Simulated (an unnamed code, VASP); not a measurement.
Hf2N in VASP and in the unnamed code

```
CELL_PARAMETERS angstrom
5.31312 0.00000 0.00000
0.00000 5.31312 0.00000
0.00000 0.00000 3.24210
ATOMIC_POSITIONS crystal
Hf 0.29554 0.29554 0.00000
Hf 0.70446 0.70446 0.00000
Hf 0.79554 0.20446 0.50000
Hf 0.20446 0.79554 0.50000
N 0.00000 0.00000 0.00000
N 0.50000 0.50000 0.50000
```

Alike in both runs: task relaxation of cell and atoms; functional r2SCAN; k mesh 4 × 4 × 6; occupations gaussian, width 0.1 eV; no spin polarisation.

|  | VASP | unnamed code |
| --- | --- | --- |
| version | VASP 6.6.1 | unnamed code |
| potentials or method | VASP PAW PBE potentials, release 64 (Hf_pv, N) | scalar-relativistic, plane waves, PAW |
| plane-wave cutoff (eV) | 600 | 500 |
| valence electrons in the cell | 50 | 114 |

```csv
,VASP,unnamed code,unnamed code less VASP
"gap on the k mesh at the Fermi level, each at its own relaxed structure (eV)",none,none,-
relaxed volume (Å³/atom),15.24,15.36,+0.116
relaxed length of the cell vector where the two differ most in proportion (Å),5.313,5.326,+0.0135
```

VASP's potentials were made for PBE, not for r2SCAN. A gap of «none» marks a metal or a gap that the smearing closes. VASP's potentials hold 50 valence electrons a cell and the unnamed code's 114, so a difference there can come from the potentials and not from the codes.

Spin-orbit coupling is off throughout.

Time and hardware:

|  | VASP | unnamed code |
| --- | --- | --- |
| wall time | not given | 60 s |
| run on | 1 core | 1 thread |
| processor | virtual AMD Turin | virtual AMD Turin (Zen 5) |
| launch command | `mpirun -np 1 vasp_std > vasp.out` | `dft run input.yaml --threads 1 --pin off --max-ram 2560MiB --backend cpu --events-out ev --progress --plain --runs-dir out` |

Each run was timed once on a host shared with other jobs, which can slow it. The unnamed code's time covers its whole relaxation, of 5 steps. The unnamed code was a development build. These times show the scale of the cost.
